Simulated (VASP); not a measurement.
Write the native input for VASP 6.6.1 that does the following.

* Task: single point
* Functional: PBE
* Potentials or basis: VASP PAW PBE potentials, release 64 (Co)
* Cutoff: 600 eV
* k mesh: 9 × 9 × 6
* Occupations: gaussian, width 0.1 eV
* Spin: collinear spin, ferromagnetic start
* Starting moments: [1.74, 1.74] μB
* Dipole correction: no
* Further INCAR settings: ALGO = Normal; EDIFF = 1e-06; NBANDS = 20

The structure of Co lies in POSCAR:

```
Co
1.0
    2.4878068253      0.0000000000      0.0000000000
   -1.2439034127      2.1545039105      0.0000000000
    0.0000000000      0.0000000000      4.0285585006
Co
2
Direct
    0.3333333333      0.6666666667      0.2500000000
    0.6666666667      0.3333333333      0.7500000000
```

One way to write it, as run:

INCAR

```
  ALGO = Normal
  EDIFF = 1E-6
  ENCUT = 600
  GGA = PE
  GGA_COMPAT = F
  ISIF = 2
  ISMEAR = 0
  ISPIN = 2
  LASPH = T
  LCHARG = T
  LELF = T
  LMAXMIX = 4
  LORBIT = 11
  LREAL = F
  LVHAR = T
  LWAVE = F
  MAGMOM = 1.74 1.74
  NBANDS = 20
  NELM = 200
  PREC = Accurate
  SIGMA = 0.1
```

KPOINTS

```
k-points
0
Gamma
  9 9 6
```

Potentials or basis: VASP PAW PBE potentials, release 64 (Co).

Run with:

```console
$ cat potpaw_PBE.64/Co/POTCAR > POTCAR
$ mpirun -np 1 vasp_std > vasp.out
```

It gave:

The pressure is -0.6 GPa. The net moment is 3.07 μB per cell. The site moments are Co +1.56 μB and the valence electrons inside the program's atomic spheres are Co 8.28.

It took 34 s on 1 thread of Intel Xeon 8481C (shared host), peak memory 0.17 GiB.
